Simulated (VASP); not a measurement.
# Zr5TiN6 (P-6m2) in VASP: a series of runs

Runs on Zr5TiN6. Level: PBE. Tasks: single point.

All numbers are computed with VASP 6.6.1; they aren't measurements. Logs are shortened: lines on timing, memory, paths and dates and some standing lists are left out, and cuts for length are marked.

## (1) The cell of the first run

The structure is hexagonal, space group P-6m2 (No. 187). The conventional cell has a = 3.155 Å, b = 3.155 Å, c = 16.318 Å, α = 90.00°, β = 90.00°, γ = 120.00°. Within 3.0 Å of Zr (site symmetry 3m) lie 6 N at 2.28 to 2.29 Å. Within 3.0 Å of Zr (site symmetry -6m2) lie 6 N at 2.29 Å. Zr (site symmetry 3m) has 6 N at 2.28 to 2.29 Å within 3.0 Å. Within 2.9 Å of Ti (site symmetry -6m2) lie 6 N at 2.21 Å. Within 2.9 Å of N (site symmetry 3m) lie 3 Ti at 2.21 Å and 3 Zr at 2.28 Å and 2 N at 2.52 to 2.76 Å. N (site symmetry 3m) has 6 Zr at 2.29 Å and 2 N at 2.76 Å within 3.0 Å. N (site symmetry 3m) has 6 Zr at 2.28 to 2.29 Å and 2 N at 2.76 Å within 3.0 Å.

## (2) Single point, PBE, collinear spin

INCAR reads:

```
ALGO     = Normal         # electronic algorithm
EDIFF    = 1E-7           # SCF threshold, eV
ENCUT    = 520            # plane-wave cutoff, eV
GGA      = PE             # functional
ISIF     = 2              # what is computed and relaxed
ISMEAR   = 0              # smearing method
ISPIN    = 2              # spin polarisation
LASPH    = T              # aspherical terms in the spheres
LCHARG   = F              # write CHGCAR
LMAXMIX  = 4              # l up to which the mixer works
LORBIT   = 11             # projections on sites
LREAL    = F              # projectors in reciprocal space
LWAVE    = F              # write WAVECAR
MAGMOM   = 0 0 0 0 0 1 0 0 0 0 0 0 # initial moments
NBANDS   = 67             # bands
NELM     = 150            # most SCF steps
PREC     = Accurate       # precision mode
SIGMA    = 0.1            # smearing width, eV
```

KPOINTS reads:

```
k-points
0
Gamma
  6 6 1
```

POSCAR reads:

```
Zr5TiN6
1.0
    3.1550749000      0.0000000000      0.0000000000
   -1.5775374000      2.7323750000      0.0000000000
    0.0000000000      0.0000000000     16.3178793000
Zr Ti N
5 1 6
Direct
    0.3333333000      0.6666667000      0.6610310000
    0.3333333000      0.6666667000      0.0000000000
    0.3333333000      0.6666667000      0.3389690000
    0.6666667000      0.3333333000      0.8305440000
    0.6666667000      0.3333333000      0.1694560000
    0.6666667000      0.3333333000      0.5000000000
    0.0000000000      0.0000000000      0.5772090000
    0.0000000000      0.0000000000      0.9154420000
    0.0000000000      0.0000000000      0.2538810000
    0.0000000000      0.0000000000      0.7461190000
    0.0000000000      0.0000000000      0.0845580000
    0.0000000000      0.0000000000      0.4227910000
```

Potentials or basis: VASP PAW PBE potentials, release 64 (Zr_sv, Ti_sv, N).

Launch:

```sh
$ cat potpaw_PBE.64/Zr_sv/POTCAR potpaw_PBE.64/Ti_sv/POTCAR potpaw_PBE.64/N/POTCAR > POTCAR
$ mpirun -np 1 vasp_std > vasp.out
```

OUTCAR:

```text
EDIFF = 1E-7
   ENCUT = 520
   GGA = PE
   ISIF = 2
   ISMEAR = 0
   ISPIN = 2
   LASPH = T
   LORBIT = 11
   LREAL = F
   NELM = 150
   PREC = Accurate

 ion  position               nearest neighbor table
   1  0.333  0.667  0.661-   7 2.28   7 2.28   7 2.28  10 2.29  10 2.29  10 2.29   6 3.20   6 3.20
                             6 3.20   4 3.31   4 3.31   4 3.31
   2  0.333  0.667  0.000-   8 2.29  11 2.29   8 2.29  11 2.29   8 2.29  11 2.29   4 3.31   5 3.31
                             4 3.31   5 3.31   4 3.31   5 3.31
   3  0.333  0.667  0.339-  12 2.28  12 2.28  12 2.28   9 2.29   9 2.29   9 2.29   6 3.20   6 3.20
                             6 3.20   5 3.31   5 3.31   5 3.31
   4  0.667  0.333  0.831-  10 2.28  10 2.28  10 2.28   8 2.29   8 2.29   8 2.29   2 3.31   2 3.31
                             2 3.31   1 3.31   1 3.31   1 3.31
   5  0.667  0.333  0.169-   9 2.28   9 2.28   9 2.28  11 2.29  11 2.29  11 2.29   2 3.31   2 3.31
                             2 3.31   3 3.31   3 3.31   3 3.31
   6  0.667  0.333  0.500-   7 2.21  12 2.21   7 2.21  12 2.21   7 2.21  12 2.21   1 3.20   3 3.20
                             1 3.20   3 3.20   1 3.20   3 3.20
   7  0.000  0.000  0.577-   6 2.21   6 2.21   6 2.21   1 2.28   1 2.28   1 2.28
   8  0.000  0.000  0.915-   2 2.29   2 2.29   2 2.29   4 2.29   4 2.29   4 2.29
   9  0.000  0.000  0.254-   5 2.28   5 2.28   5 2.28   3 2.29   3 2.29   3 2.29
  10  0.000  0.000  0.746-   4 2.28   4 2.28   4 2.28   1 2.29   1 2.29   1 2.29
  11  0.000  0.000  0.085-   2 2.29   2 2.29   2 2.29   5 2.29   5 2.29   5 2.29
  12  0.000  0.000  0.423-   6 2.21   6 2.21   6 2.21   3 2.28   3 2.28   3 2.28

  LATTYP: Found a hexagonal cell.
 ALAT       =     3.1550749000
 C/A-ratio  =     5.1719467262

  Lattice vectors:

 A1 = (   3.1550749000,   0.0000000000,   0.0000000000)
 A2 = (  -1.5775374000,   2.7323750000,   0.0000000000)
 A3 = (   0.0000000000,   0.0000000000,  16.3178793000)

Analysis of symmetry for initial positions (statically):
=====================================================================
 Subroutine PRICEL returns:
 Original cell was already a primitive cell.

 Routine SETGRP: Setting up the symmetry group for a
 hexagonal supercell.

 Subroutine GETGRP returns: Found 12 space group operations
 (whereof 12 operations were pure point group operations)
 out of a pool of 24 trial point group operations.

The static configuration has the point symmetry D_3h.

Analysis of symmetry for dynamics (positions and initial velocities):
=====================================================================
 Subroutine PRICEL returns:
[... 189 lines left out ...]
      3     -37.7907      1.00000
      4     -37.7787      1.00000
      5     -37.7270      1.00000
      6     -37.7111      1.00000
[... 451 lines left out ...]
     62      14.8805      0.00000
     63      14.9790      0.00000
 Fermi energy:        11.5312912958

 spin component 2

 k-point     1 :       0.0000    0.0000    0.0000
  band No.  band energies     occupation
      1     -46.3328      1.00000
      2     -37.8192      1.00000
      3     -37.7908      1.00000
      4     -37.7787      1.00000
      5     -37.7270      1.00000
      6     -37.7112      1.00000
[... 451 lines left out ...]
     62      14.8803      0.00000
     63      14.9788      0.00000
 [bands above 63 left out]

------------------------ aborting loop because EDIFF is reached ----------------------------------------

  FORCE on cell =-STRESS in cart. coord.  units (eV):
  Direction    XX          YY          ZZ          XY          YZ          ZX
  --------------------------------------------------------------------------------------
  -------------------------------------------------------------------------------------
  Total       -0.4813795     -0.4813795      1.3727338     -0.0000000      0.0000000      0.0000000
  in kB       -5.4825734     -5.4825733     15.6344717     -0.0000001      0.0000000      0.0000000
  external PRESSURE =       1.5564417 kB  Pullay stress =       0.0000000 kB

 VOLUME and BASIS-vectors are now :
 -----------------------------------------------------------------------------
  energy-cutoff  :      520.00
  volume of cell :      140.67
      direct lattice vectors                 reciprocal lattice vectors
     3.155074900  0.000000000  0.000000000     0.316949686  0.182990982  0.000000000
    -1.577537400  2.732375000  0.000000000     0.000000000  0.365981975  0.000000000
     0.000000000  0.000000000 16.317879300     0.000000000  0.000000000  0.061282473

 POSITION                                       TOTAL-FORCE (eV/Angst)
 -----------------------------------------------------------------------------------
     -0.00000      1.82158     10.78662         0.000000     -0.000000     -0.100184
     -0.00000      1.82158      0.00000        -0.000000      0.000000     -0.000000
     -0.00000      1.82158      5.53126         0.000000     -0.000000      0.100184
      1.57754      0.91079     13.55272        -0.000000     -0.000000     -0.009765
      1.57754      0.91079      2.76516        -0.000000      0.000000      0.009765
      1.57754      0.91079      8.15894         0.000000     -0.000000     -0.000000
      0.00000      0.00000      9.41883         0.000000     -0.000000     -0.001064
      0.00000      0.00000     14.93807         0.000000     -0.000000      0.001195
      0.00000      0.00000      4.14280         0.000000     -0.000000     -0.013557
      0.00000      0.00000     12.17508         0.000000     -0.000000      0.013557
      0.00000      0.00000      1.37981         0.000000     -0.000000     -0.001195
      0.00000      0.00000      6.89905         0.000000     -0.000000      0.001064
 -----------------------------------------------------------------------------------
    total drift:                               -0.000024      0.000013      0.000000

  FREE ENERGIE OF THE ION-ELECTRON SYSTEM (eV)
  ---------------------------------------------------
  free  energy   TOTEN  =      -120.4930123895 eV

  energy  without entropy=     -120.4818566423  energy(sigma->0) =     -120.48743452

 total charge

# of ion       s       p       d       tot
------------------------------------------
    1        2.167   6.032   1.678   9.877
    2        2.167   6.033   1.683   9.882
    3        2.167   6.032   1.678   9.877
    4        2.166   6.033   1.685   9.884
    5        2.166   6.033   1.685   9.884
    6        2.158   6.164   1.873  10.195
    7        1.242   2.457   0.000   3.699
    8        1.241   2.486   0.000   3.726
    9        1.241   2.486   0.000   3.726
   10        1.241   2.486   0.000   3.726
   11        1.241   2.486   0.000   3.726
   12        1.242   2.457   0.000   3.699
--------------------------------------------------
tot         20.436  51.186  10.281  81.903

 magnetization (x)

# of ion       s       p       d       tot
------------------------------------------
    1       -0.000  -0.000  -0.000  -0.000
    2       -0.000  -0.000  -0.000  -0.000
    3       -0.000  -0.000  -0.000  -0.000
    4       -0.000  -0.000  -0.000  -0.000
    5       -0.000  -0.000  -0.000  -0.000
    6        0.000   0.000   0.000   0.000
    7        0.000   0.000   0.000   0.000
    8        0.000   0.000   0.000   0.000
    9        0.000   0.000   0.000   0.000
   10        0.000   0.000   0.000   0.000
   11        0.000   0.000   0.000   0.000
   12        0.000   0.000   0.000   0.000
--------------------------------------------------
tot          0.000   0.000  -0.000  -0.000
```

Run time: 2.5 min. Hardware: 1 thread of Intel Xeon 6975P-C (Granite Rapids), shared host; peak memory 0.35 GiB.

What came out:

```yaml
Free_energy: -120.4930 eV
Pressure: 0.2 GPa
Largest_force: 0.100 eV/Å
Band_gap_on_the_k_mesh: zero (filled and empty bands overlap)
Net_moment: 0.00 μB per cell
Valence_electrons_inside_the_program's_atomic_spheres: Zr 9.88; Ti 10.20; N 3.70, 3.73 (each value once)
```

Forces in eV/Å, atoms in the order of the input:
```
Zr   0.000  0.000 -0.100
Zr   0.000  0.000  0.000
Zr   0.000  0.000  0.100
Zr   0.000  0.000 -0.010
Zr   0.000  0.000  0.010
Ti   0.000  0.000  0.000
N    0.000  0.000 -0.001
N    0.000  0.000  0.001
N    0.000  0.000 -0.014
N    0.000  0.000  0.014
N    0.000  0.000 -0.001
N    0.000  0.000  0.001
```

Caveat: the k points lie up to 0.39 Å⁻¹ apart.

## (3) Single point, PBE

INCAR reads:

```
SYSTEM = Zr5TiN6
PREC     = Accurate       ! precision mode
ENCUT    = 520            ! plane-wave cutoff, eV
EDIFF    = 1E-6           ! SCF threshold, eV
ISMEAR   = 0              ! smearing method
SIGMA    = 0.1            ! smearing width, eV
LREAL    = .FALSE.        ! projectors in reciprocal space
LASPH    = .TRUE.         ! aspherical terms in the spheres
NELM     = 80             ! most SCF steps
ALGO     = Normal         ! electronic algorithm
ISIF     = 2              ! what is computed and relaxed
LWAVE    = .FALSE.        ! write WAVECAR
LCHARG   = .FALSE.        ! write CHGCAR
GGA      = PE             ! functional
NBANDS   = 63             ! bands
```

KPOINTS reads:

```
regular mesh
0
G
  12 12 4
  0 0 0
```

POSCAR reads:

```
Zr5TiN6
1.0
    3.1550748918     -0.0000000289      0.0000000000
   -1.5775374209      2.7323750216      0.0000000000
    0.0000000000      0.0000000000     16.3178793000
Zr Ti N
5 1 6
Direct
    0.3333333333      0.6666666667      0.6610310000
    0.3333333333      0.6666666667      0.0000000000
    0.3333333333      0.6666666667      0.3389690000
    0.6666666667      0.3333333333      0.8305440000
    0.6666666667      0.3333333333      0.1694560000
    0.6666666667      0.3333333333      0.5000000000
    0.0000000000      0.0000000000      0.5772090000
    0.0000000000      0.0000000000      0.9154420000
    0.0000000000      0.0000000000      0.2538810000
    0.0000000000      0.0000000000      0.7461190000
    0.0000000000      0.0000000000      0.0845580000
    0.0000000000      0.0000000000      0.4227910000
```

Potentials or basis: VASP PAW PBE potentials, release 64 (Zr_sv, Ti_sv, N).

Launch:

```sh
$ cat potpaw_PBE.64/Zr_sv/POTCAR potpaw_PBE.64/Ti_sv/POTCAR potpaw_PBE.64/N/POTCAR > POTCAR
$ mpirun -np 1 vasp_std > vasp.out
```

Run time: 7.2 min. Hardware: 1 thread of Intel Xeon 6975P-C (Granite Rapids), shared host; peak memory 0.52 GiB.

It converged, with:

* Free energy: -120.4258 eV
* Pressure: 0.3 GPa
* Largest force: 0.014 eV/Å
* Band gap on the k mesh: zero (bands 51 and 52 overlap by 0.94 eV)

Forces in eV/Å, atoms in the order of the input:
```
Zr   0.000  0.000 -0.002
Zr   0.000  0.000  0.000
Zr   0.000  0.000  0.002
Zr   0.000  0.000 -0.005
Zr   0.000  0.000  0.005
Ti   0.000  0.000  0.000
N    0.000  0.000  0.014
N    0.000  0.000  0.002
N    0.000  0.000  0.000
N    0.000  0.000  0.000
N    0.000  0.000 -0.002
N    0.000  0.000 -0.014
```

Levels at points of the mesh, in eV from the Fermi level:
| k point | band 48 | band 49 | band 50 | band 51 | band 52 | band 53 | band 54 | band 55 |
| --- | --- | --- | --- | --- | --- | --- | --- | --- |
| (0.00, 0.00, 0.00) | -1.32 | -0.62 | 0.39 | 0.39 | 0.80 | 0.95 | 0.95 | 1.17 |
| (0.50, 0.00, 0.00) | -2.42 | -2.03 | -0.92 | -0.66 | 0.62 | 0.84 | 1.89 | 1.96 |
| (0.00, 0.00, 0.50) | -2.33 | 0.08 | 0.28 | 0.58 | 0.58 | 0.80 | 0.80 | 1.04 |
| (0.50, 0.00, 0.50) | -2.95 | -1.61 | -1.37 | -0.16 | 0.07 | 1.43 | 1.54 | 1.89 |
